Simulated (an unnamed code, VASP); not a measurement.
## BAs in VASP and in the unnamed code

```
CELL_PARAMETERS angstrom
0.00000 2.39187 2.43970
2.39187 0.00000 2.43970
2.39187 2.39187 0.00000
ATOMIC_POSITIONS crystal
B 0.00000 0.00000 0.00000
As 0.25000 0.25000 0.25000
```

Change from the starting cell: uniaxial_z strain +2.0%.

Alike in both runs: task single point; functional r2SCAN; k mesh 10 × 10 × 10; occupations fermi-dirac, width 0.02 eV; non-collinear spin, spin-orbit coupling.

```csv
,VASP,unnamed code
version,VASP 6.6.1,unnamed code
potentials or method,"VASP PAW PBE potentials, release 64 (B, As)","plane waves, PAW"
plane-wave cutoff (eV),520,500
valence electrons in the cell,8,18
```

```csv
,VASP,unnamed code,unnamed code less VASP
pressure (GPa),-2.5,-2.7,-0.21
"traceless stress, the component that is largest in VASP (GPa)",-2.96,-2.97,-0.004
```

VASP's potentials were made for PBE, not for r2SCAN. With one functional, cell and mesh, what is left measures potentials, basis and numerics. VASP's potentials hold 8 valence electrons a cell and the unnamed code's 18, so a difference there can come from the potentials and not from the codes.

Run times:

|  | VASP | unnamed code |
| --- | --- | --- |
| wall time | not given | 10 s |
| run on | 1 core | 2 threads |
| processor | Intel Xeon 8259CL | AMD EPYC 7R13 (Zen 3) |
| GPUs | none | 1 NVIDIA H100 GPU |
| launch command | `mpirun -np 1 vasp_ncl > vasp.out` | not recorded |

Each time is that of a single run on a shared host, so it is rough. A run may also have computed things that aren't shown. The unnamed code was a development build. These times show the scale of the cost.
